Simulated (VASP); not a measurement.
Here is a VASP 6.6.1 calculation.

Contents of INCAR:

```
PREC = Accurate
ENCUT = 600
EDIFF = 1E-6
ISMEAR = 0
SIGMA = 0.2
LREAL = False
LASPH = True
NELM = 80
ALGO = Normal
ISIF = 3
LWAVE = False
LCHARG = False
GGA = PE
IBRION = 2
NSW = 80
EDIFFG = -0.025
```

The input KPOINTS:

```
Automatic mesh
0
Gamma
  6 6 4
```

The input POSCAR:

```
HfC4
1.0
   -0.0621507605     -4.1631090020     -0.0108996243
   -4.4627874605     -0.0656564815      0.0650441230
    1.3503598368      0.0064019268     -4.8587581299
Hf C
2 8
Direct
    0.7076495945      0.0307676979      0.7919085122
    0.2101202301      0.9021711680      0.2571669590
    0.4675712540      0.4585866880      0.6061002566
    0.5991834523      0.5602998727      0.8989528643
    0.4532929988      0.4353619662      0.1070318433
    0.5826907362      0.5734019762      0.3925448356
    0.0551365478      0.4785842030      0.0606680892
    0.9502704073      0.5677479479      0.4262284211
    0.0460794723      0.4530903317      0.5615180497
    0.9280053067      0.5399881485      0.8978801689
```

Potentials or basis: VASP PAW PBE potentials, release 64 (Hf_pv, C).

Run with:

```console
$ cat potpaw_PBE.64/Hf_pv/POTCAR potpaw_PBE.64/C/POTCAR > POTCAR
$ mpirun -np 1 vasp_std > vasp.out
```

(1) Predict the relaxed cell.

(2) What does it give for the band gap on the k mesh?

(3) What does it give for the relaxed volume?

(4) Predict the space group after relaxing (to 0.1 Å).

## Answers

(1) a = 4.215 Å, b = 4.428 Å, c = 5.010 Å, α = 105.04°, β = 90.00°, γ = 90.00°.

(2) zero (bands 26 and 27 overlap by 0.81 eV).

(3) 9.03 Å³/atom.

(4) P2_1/m (No. 11).

Caveat: spin-orbit coupling is left out, which moves the levels of the heavy elements.

Timing: the PBE cell relaxation behind this (10 atoms in its input) took 57 min (wall time) on one MPI rank of AMD EPYC 9R45 (Zen 5). The host was shared, so the time is rough.
